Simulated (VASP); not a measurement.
Runs of VASP 6.6.1 on Cr3Cd. The structure is that of space group Pm-3m (No. 221), or close to it. The cells are those of the table. 

```tsv
task	cell	k mesh	cutoff (eV)	gap on the mesh (eV)	pressure (GPa)	relaxed volume (Å³/atom)
relaxation of cell and atoms	relaxed from a = 3.864 Å, 4 atoms	4 × 4 × 4	600	none	-0.1	13.60
single point	a = 3.785 Å, 4 atoms	4 × 4 × 4	520	none	0.5	-
relaxation of cell and atoms	relaxed from a = 3.785 Å, 4 atoms	12 × 12 × 12	600	none	0.0	(a)
single point	a = 3.783 Å, 4 atoms	12 × 12 × 12	520	none	0.6	-
```

Alike in all rows: level PBE; potentials or basis VASP PAW PBE potentials, release 64 (Cr_pv, Cd); no spin polarisation; smearing gaussian 0.1 eV.

**Question.** Estimate the missing entries.

**Answer.** (a) 13.57.

Caveats: some runs use coarse meshes; the run has no spin polarisation.

A k mesh can miss the band edges, and the runs leave out spin-orbit coupling on Cd.

A gap of «none» marks levels without a gap at the run's occupations.

Wall times with 4 atoms in the input: PBE single point (2 runs), 13 s to 3.1 min each; PBE cell relaxation (2 runs), 32 s to 4.9 min each. They ran on one MPI rank of virtual AMD Turin. The times give a sense of scale, and aren't a controlled comparison. The hosts were shared with other jobs.
